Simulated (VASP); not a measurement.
Here is a VASP 6.6.1 calculation.

INCAR

```
SYSTEM = MoW
ALGO     = Normal         ! electronic algorithm
DIPOL    = 0.5 0.5 0.488
EDIFF    = 1E-6           ! SCF threshold, eV
ENCUT    = 400            ! plane-wave cutoff, eV
GGA      = PE             ! functional
GGA_COMPAT= .FALSE.      
IDIPOL   = 3            
ISIF     = 2              ! what is computed and relaxed
ISMEAR   = 1              ! smearing method
IVDW     = 12             ! dispersion correction
LASPH    = .TRUE.         ! aspherical terms in the spheres
LCHARG   = .TRUE.         ! write CHGCAR
LDIPOL   = .TRUE.       
LELF     = .TRUE.         ! ELF
LREAL    = .FALSE.        ! projectors in reciprocal space
LVACPOTAV= .TRUE.       
LVHAR    = .TRUE.       
LWAVE    = .FALSE.        ! write WAVECAR
NBANDS   = 66             ! bands
NELM     = 120            ! most SCF steps
NELMDL   = -8           
PREC     = Accurate       ! precision mode
SIGMA    = 0.1            ! smearing width, eV
```

Contents of KPOINTS:

```
k-points
0
G
  9 9 1
  0 0 0
```

The input POSCAR:

```
MoW
1.0
    2.7108604450      0.0000000044      0.0000000000
   -0.9036201775      2.5558237277      0.0000000000
    0.0000000000      0.0000000000     28.4937175897
Mo W
4 4
Direct
    0.0000000000      0.0000000000      0.2105727335
    0.5000000000      0.5000000000      0.2856784299
    0.0000000000      0.0000000000      0.3635804476
    0.5000000000      0.5000000000      0.4410252100
    0.5000000000      0.5000000000      0.5322723820
    0.0000000000      0.0000000000      0.6109328787
    0.5000000000      0.5000000000      0.6900038218
    0.0000000000      0.0000000000      0.7673305848
```

Potentials or basis: VASP PAW PBE potentials, release 64 (Mo_sv, W_sv).

The run is started by

```console
$ cat potpaw_PBE.64/Mo_sv/POTCAR potpaw_PBE.64/W_sv/POTCAR > POTCAR
$ mpirun -np 1 vasp_std > vasp.out
```

Question: Predict the dispersion energy per atom.

Answer: -0.606 eV.

Question: Estimate the band gap on the k mesh.

Answer: Zero (bands 56 and 57 overlap by 1.96 eV).

Question: Predict the largest force.

Answer: 0.039 eV/Å.

Forces in eV/Å, atoms in the order of the input:
```
Mo   0.000  0.000 -0.002
Mo   0.000  0.000 -0.032
Mo   0.000  0.000  0.039
Mo   0.000  0.000 -0.011
W    0.000  0.000 -0.019
W    0.000  0.000 -0.012
W    0.000  0.000  0.015
W    0.000  0.000  0.022
```

Caveat: spin-orbit coupling is left out, which moves the levels of the heavy elements.

The PBE+D3(BJ) single point behind this (8 atoms in its input) needed 13 min of wall time on one MPI rank of AMD EPYC 7R43 (Zen 3). The host was shared with other jobs, which can slow a run.
